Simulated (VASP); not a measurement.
# Te2RuPt (Pmm2) in VASP: single point with PBE

Aim: the single point of Te2RuPt with PBE.

Program: VASP 6.6.1. These are calculated values, not measurements. Logs are shortened: lines on timing, memory, paths and dates and some standing lists are left out, and cuts for length are marked.

### Step 1. The cell of the first run

It takes space group Pmm2 (No. 25, orthorhombic). The conventional cell has a = 3.045 Å, b = 3.952 Å, c = 6.709 Å, α = 90.00°, β = 90.00°, γ = 90.00°. Within 3.4 Å of Te (site symmetry mm2) lie 2 Ru at 2.55 Å and 2 Pt at 2.62 Å and 2 Te at 3.04 Å. Within 3.4 Å of Te (site symmetry mm2) lie 2 Pt at 2.56 Å and 2 Ru at 2.63 Å and 2 Te at 3.04 Å. Ru (site symmetry mm2) has 4 Pt at 2.55 Å and 4 Te at 2.55 to 2.63 Å and 2 Ru at 3.04 Å within 3.4 Å. Within 3.4 Å of Pt (site symmetry mm2) lie 4 Ru at 2.55 Å and 4 Te at 2.56 to 2.62 Å and 2 Pt at 3.04 Å.

### Step 2. Single point, PBE

INCAR

```
PREC = Accurate ; ENCUT = 500
EDIFF = 1E-6 ; ISMEAR = 1
SIGMA = 0.0351 ; LREAL = F
LASPH = T ; NELM = 120
ALGO = Normal ; ISIF = 2
LWAVE = F ; LCHARG = F
GGA = PE ; NBANDS = 26
GGA_COMPAT = F
```

KPOINTS

```
Automatic mesh
0
Gamma
  8 7 4
```

POSCAR

```
Te2RuPt
1.0
    3.0448800000      0.0000000000      0.0000000000
    0.0000000000      3.9524880000      0.0000000000
    0.0000000000      0.0000000000      6.7094710000
Te Ru Pt
2 1 1
Direct
    0.5000000000      0.5000000000      0.7790000000
    0.0000000000      0.0000000000      0.2200000000
    0.5000000000      0.0000000000      0.5390000000
    0.0000000000      0.5000000000      0.4620000000
```

Potentials or basis: VASP PAW PBE potentials, release 64 (Te, Ru_pv, Pt).

Launch:

```bash
> cat potpaw_PBE.64/Te/POTCAR potpaw_PBE.64/Ru_pv/POTCAR potpaw_PBE.64/Pt/POTCAR > POTCAR
> mpirun -np 1 vasp_std > vasp.out
```

OUTCAR:

```text
PREC = Accurate
   ENCUT = 500
   EDIFF = 1E-6
   ISMEAR = 1
   LREAL = F
   LASPH = T
   NELM = 120
   ISIF = 2
   GGA = PE

 ion  position               nearest neighbor table
   1  0.500  0.500  0.779-   3 2.55   3 2.55   4 2.62   4 2.62
   2  0.000  0.000  0.220-   4 2.56   4 2.56   3 2.63   3 2.63
   3  0.500  0.000  0.539-   4 2.55   4 2.55   4 2.55   4 2.55   1 2.55   1 2.55   2 2.63   2 2.63

   4  0.000  0.500  0.462-   3 2.55   3 2.55   3 2.55   3 2.55   2 2.56   2 2.56   1 2.62   1 2.62

  LATTYP: Found a simple orthorhombic cell.
 ALAT       =     3.0448800000
 B/A-ratio  =     1.2980767715
 C/A-ratio  =     2.2035255905

  Lattice vectors:

 A1 = (   3.0448800000,   0.0000000000,   0.0000000000)
 A2 = (   0.0000000000,   3.9524880000,   0.0000000000)
 A3 = (   0.0000000000,   0.0000000000,   6.7094710000)

Analysis of symmetry for initial positions (statically):
=====================================================================
 Subroutine PRICEL returns:
 Original cell was already a primitive cell.

 Routine SETGRP: Setting up the symmetry group for a
 simple orthorhombic supercell.

 Subroutine GETGRP returns: Found  4 space group operations
 (whereof  4 operations were pure point group operations)
 out of a pool of  8 trial point group operations.

The static configuration has the point symmetry C_2v.

Analysis of symmetry for dynamics (positions and initial velocities):
=====================================================================
 Subroutine PRICEL returns:
 Original cell was already a primitive cell.

 Routine SETGRP: Setting up the symmetry group for a
 simple orthorhombic supercell.

 Subroutine GETGRP returns: Found  4 space group operations
 (whereof  4 operations were pure point group operations)
 out of a pool of  8 trial point group operations.

The dynamic configuration has the point symmetry C_2v.

 Subroutine INISYM returns: Found  4 space group operations
 (whereof  4 operations are pure point group operations),
 and found     1 'primitive' translations

----------------------------------------------------------------------------------------

                                     Primitive cell

  volume of cell :      80.7475

  direct lattice vectors                    reciprocal lattice vectors
     3.044880000  0.000000000  0.000000000     0.328420168  0.000000000  0.000000000
     0.000000000  3.952488000  0.000000000     0.000000000  0.253005196  0.000000000
     0.000000000  0.000000000  6.709471000     0.000000000  0.000000000  0.149043047

  length of vectors
     3.044880000  3.952488000  6.709471000     0.328420168  0.253005196  0.149043047

  position of ions in fractional coordinates (direct lattice)
     0.500000000  0.500000000  0.779000000
     0.000000000  0.000000000  0.220000000
     0.500000000  0.000000000  0.539000000
     0.000000000  0.500000000  0.462000000

  ion indices of the primitive-cell ions
   primitive index   ion index
                 1           1
                 2           2
                 3           3
                 4           4

----------------------------------------------------------------------------------------

 KPOINTS: Automatic mesh

Automatic generation of k-mesh.
 Grid dimensions read from file:
 generate k-points for:    8    7    4

 Generating k-lattice:

  Cartesian coordinates                     Fractional coordinates (reciprocal lattice)
     0.041052521  0.000000000  0.000000000     0.125000000  0.000000000  0.000000000
     0.000000000  0.036143599  0.000000000     0.000000000  0.142857143  0.000000000
     0.000000000  0.000000000  0.037260762     0.000000000  0.000000000  0.250000000

  Length of vectors
     0.041052521  0.036143599  0.037260762

  Shift w.r.t. Gamma in fractional coordinates (k-lattice)
     0.000000000  0.000000000  0.000000000

 Subroutine IBZKPT returns following result:
 ===========================================

 Found     60 irreducible k-points:

 Following reciprocal coordinates:
            Coordinates               Weight
  0.000000  0.000000  0.000000      1.000000
  0.125000  0.000000  0.000000      2.000000
  0.250000  0.000000  0.000000      2.000000
  0.375000  0.000000  0.000000      2.000000
  0.500000  0.000000  0.000000      1.000000
  0.000000  0.142857  0.000000      2.000000
[... 16 lines left out ...]
  0.250000  0.000000  0.250000      4.000000
  0.375000  0.000000  0.250000      4.000000
 [... further k-points ...]
   k-points           NKPTS =     60   k-points in BZ     NKDIM =     60   number of bands    NBANDS=     26
   number of dos      NEDOS =    301   number of ions     NIONS =      4
   total plane-waves  NPLWV =  36000
   dimension x,y,z NGX =    24 NGY =   30 NGZ =   50
   dimension x,y,z NGXF=    48 NGYF=   60 NGZF=  100
   ions per type =               2   1   1
   NGX,Y,Z   is equivalent  to a cutoff of  13.10, 12.62, 12.39 a.u.
   NGXF,Y,Z  is equivalent  to a cutoff of  26.21, 25.24, 24.78 a.u.
 SYSTEM =  unknown system
   PREC   = accura    normal or accurate (medium, high low for compatibility)
   ISTART =      0    job   : 0-new  1-cont  2-samecut
   ICHARG =      2    charge: 1-file 2-atom 10-const
   ISPIN  =      1    spin polarized calculation?
   LNONCOLLINEAR =      F non collinear calculations
   LSORBIT =      F    spin-orbit coupling
   LASPH  =      T    aspherical Exc in radial PAW
   ENCUT  =  500.0 eV  36.75 Ry    6.06 a.u.   5.55  7.21 12.23*2*pi/ulx,y,z
   NELM   =    120;   NELMIN=  2; NELMDL= -5     # of ELM steps
   EDIFF  = 0.1E-05   stopping-criterion for ELM
   LREAL  =      F    real-space projection
   EDIFFG = 0.1E-04   stopping-criterion for IOM
   NSW    =      0    number of steps for IOM
   IBRION =     -1    ionic relax: 0-MD 1-quasi-New 2-CG
   NFREE  =      0    steps in history (QN), initial steepest desc. (CG)
   ISIF   =      2    stress and relaxation
   ISYM   =      2    0-nonsym 1-usesym 2-fastsym
   POTIM  = 0.5000    time-step for ionic-motion
   TEBEG  =    0.0;   TEEND  =   0.0 temperature during run
   PSTRESS=    0.0 pullay stress
   NELECT =      36.0000    total number of electrons
   NUPDOWN=      -1.0000    fix difference up-down
   EMIN   =  10.00;   EMAX   =-10.00  energy-range for DOS
   EFERMI =   0.00;   METHOD = LEGACY
   ISMEAR =     1;   SIGMA  =   0.04  broadening in eV -4-tet -1-fermi 0-gaus
   EFERMI_NEDOS =   21; number of points for ismear=-14 and -15
   IALGO  =     38    algorithm
   IMIX   =      4    mixing-type and parameters
     AMIX     =   0.40;   BMIX     =  1.00
     AMIX_MAG =   1.60;   BMIX_MAG =  1.00
  volume/ion in A,a.u.               =      20.19       136.23
  Fermi-wavevector in a.u.,A,eV,Ry     =   1.250641  2.363369 21.280912  1.564103
  Thomas-Fermi vector in A             =   2.384626
   LORBIT       =      0    0 simple, 1 ext, 2 COOP (PROOUT), +10 PAW based schemes
   GGA     = PE    functional components
   LHFCALC =     F    Hartree Fock is set to
   AEXX    =    0.0000 exact exchange contribution
   IVDW    =     0    specifies the selected vdW correction
   LEPSILON=     F    determine dielectric tensor
   LRPA    =     F    only Hartree local field effects (RPA)
 non-spin polarized calculation
 Methfessel and Paxton  Order N= 1 SIGMA  =   0.04
  energy-cutoff  :      500.00
  volume of cell :       80.75
 maximum number of plane-waves:      2084
 NGX is ok and might be reduce to    24
   NGX = 11   NGY = 15   NGZ = 25

 number of electron      36.0000004 magnetization

 Free energy of the ion-electron system (eV)
  ---------------------------------------------------
  ext. energy  EPLUGINS =         0.00000000
  ---------------------------------------------------
  free energy    TOTEN  =       -19.91441962 eV

  energy without entropy =      -19.91413075  energy(sigma->0) =      -19.91432333

 E-fermi :  10.5236     XC(G=0): -11.3445

 val. band max:       10.5032432430   @ k =   0.1250   0.4286   0.5000
 cond. band min:      10.5253489033   @ k =   0.2500   0.1429   0.2500
 fundamental gap:      0.0221056603
 Fermi energy:        10.5236473252

 k-point     1 :       0.0000    0.0000    0.0000
  band No.  band energies     occupation
      1     -32.3467      2.00000
      2     -32.1606      2.00000
      3     -32.1115      2.00000
      4      -4.2548      2.00000
      5      -2.9006      2.00000
      6       2.2264      2.00000
[... 18 lines left out ...]
     25      17.3821      0.00000
     26      17.9928      0.00000

 k-point     2 :       0.1250    0.0000    0.0000
  band No.  band energies     occupation
      1     -32.3467      2.00000
      2     -32.1581      2.00000
      3     -32.1371      2.00000
      4      -4.0149      2.00000
      5      -2.7246      2.00000
      6       2.4786      2.00000
[... 18 lines left out ...]
     25      17.7391      0.00000
     26      18.5531      0.00000

 k-point     3 :       0.2500    0.0000    0.0000
  band No.  band energies     occupation
      1     -32.3469      2.00000
      2     -32.2019      2.00000
      3     -32.1491      2.00000
      4      -3.3299      2.00000
      5      -2.2384      2.00000
      6       3.0073      2.00000
[... 18 lines left out ...]
     25      17.5523      0.00000
     26      17.9227      0.00000

 k-point     4 :       0.3750    0.0000    0.0000
  band No.  band energies     occupation
      1     -32.3470      2.00000
      2     -32.2642      2.00000
      3     -32.1419      2.00000
      4      -2.3513      2.00000
      5      -1.6380      2.00000
      6       3.0300      2.00000
[... 18 lines left out ...]
     25      17.1098      0.00000
     26      18.2573      0.00000

 k-point     5 :       0.5000    0.0000    0.0000
  band No.  band energies     occupation
      1     -32.3471      2.00000
      2     -32.2899      2.00000
      3     -32.1389      2.00000
      4      -1.6495      2.00000
      5      -1.4401      2.00000
      6       2.7733      2.00000
[... 18 lines left out ...]
     25      16.9400      0.00000
     26      17.8309      0.00000

 k-point     6 :       0.0000    0.1429    0.0000
  band No.  band energies     occupation
      1     -32.3518      2.00000
      2     -32.1598      2.00000
      3     -32.1125      2.00000
      4      -4.1168      2.00000
      5      -2.8873      2.00000
      6       2.3993      2.00000
[... 427 lines left out ...]
 k-point    21 :       0.0000    0.0000    0.2500
  band No.  band energies     occupation
      1     -32.3467      2.00000
      2     -32.1606      2.00000
      3     -32.1115      2.00000
      4      -4.1177      2.00000
      5      -3.1245      2.00000
      6       2.4430      2.00000
[... 18 lines left out ...]
     25      17.2143      0.00000
     26      17.6581      0.00000

 k-point    22 :       0.1250    0.0000    0.2500
  band No.  band energies     occupation
      1     -32.3468      2.00000
      2     -32.1582      2.00000
      3     -32.1371      2.00000
      4      -3.8807      2.00000
      5      -2.9374      2.00000
      6       2.6764      2.00000
[... 18 lines left out ...]
     25      17.2586      0.00000
     26      19.2118      0.00000

 k-point    23 :       0.2500    0.0000    0.2500
  band No.  band energies     occupation
      1     -32.3469      2.00000
      2     -32.2019      2.00000
      3     -32.1491      2.00000
      4      -3.2079      2.00000
      5      -2.4155      2.00000
      6       3.1601      2.00000
[... 18 lines left out ...]
     25      17.4942      0.00000
     26      18.2410      0.00000

 k-point    24 :       0.3750    0.0000    0.2500
  band No.  band energies     occupation
      1     -32.3470      2.00000
      2     -32.2642      2.00000
      3     -32.1419      2.00000
      4      -2.2651      2.00000
      5      -1.7437      2.00000
      6       3.1367      2.00000
[... 18 lines left out ...]
     25      16.5877      0.00000
     26      18.0887      0.00000

 [... further k-points ...]

------------------------ aborting loop because EDIFF is reached ----------------------------------------

  FORCE on cell =-STRESS in cart. coord.  units (eV):
  Direction    XX          YY          ZZ          XY          YZ          ZX
  --------------------------------------------------------------------------------------
  -------------------------------------------------------------------------------------
  Total       16.4827095     20.2632395     12.2581095      0.0000000      0.0000000      0.0000000
  in kB      327.0469969    402.0596028    243.2232322      0.0000000      0.0000000      0.0000000
  external PRESSURE =     324.1099440 kB  Pullay stress =       0.0000000 kB

 VOLUME and BASIS-vectors are now :
 -----------------------------------------------------------------------------
  energy-cutoff  :      500.00
  volume of cell :       80.75
      direct lattice vectors                 reciprocal lattice vectors
     3.044880000  0.000000000  0.000000000     0.328420168  0.000000000  0.000000000
     0.000000000  3.952488000  0.000000000     0.000000000  0.253005196  0.000000000
     0.000000000  0.000000000  6.709471000     0.000000000  0.000000000  0.149043047

 POSITION                                       TOTAL-FORCE (eV/Angst)
 -----------------------------------------------------------------------------------
      1.52244      1.97624      5.22668         0.000000      0.000000      3.348203
      0.00000      0.00000      1.47608         0.000000      0.000000     -2.158048
      1.52244      0.00000      3.61640         0.000000      0.000000      1.095824
      0.00000      1.97624      3.09978         0.000000      0.000000     -2.285979
 -----------------------------------------------------------------------------------
    total drift:                                0.000000     -0.000000      0.000335

  FREE ENERGIE OF THE ION-ELECTRON SYSTEM (eV)
  ---------------------------------------------------
  free  energy   TOTEN  =       -19.9144196160 eV

  energy  without entropy=      -19.9141307513  energy(sigma->0) =      -19.91432333
```

It took 1.8 min on 1 thread of AMD EPYC 7R43 (Zen 3), shared host; peak memory 0.24 GiB.

Results:

```
Free energy            : -19.9144 eV
Pressure               : 32.4 GPa
Largest force          : 3.348 eV/Å
Band gap on the k mesh : zero (bands 18 and 19 overlap by 2.15 eV)
```

Forces on the atoms (eV/Å):
```
Te   0.000  0.000  3.348
Te   0.000  0.000 -2.158
Ru   0.000  0.000  1.096
Pt   0.000  0.000 -2.286
```

Caveat: the cell stands under pressure; spin-orbit coupling is left out, which moves the levels of the heavy elements; this functional lacks dispersion, which binds the layers, so the pressure and a relaxed spacing across them are unreliable; forces of over 1 eV/Å act on the atoms, so gaps and moduli don't describe the material at rest.
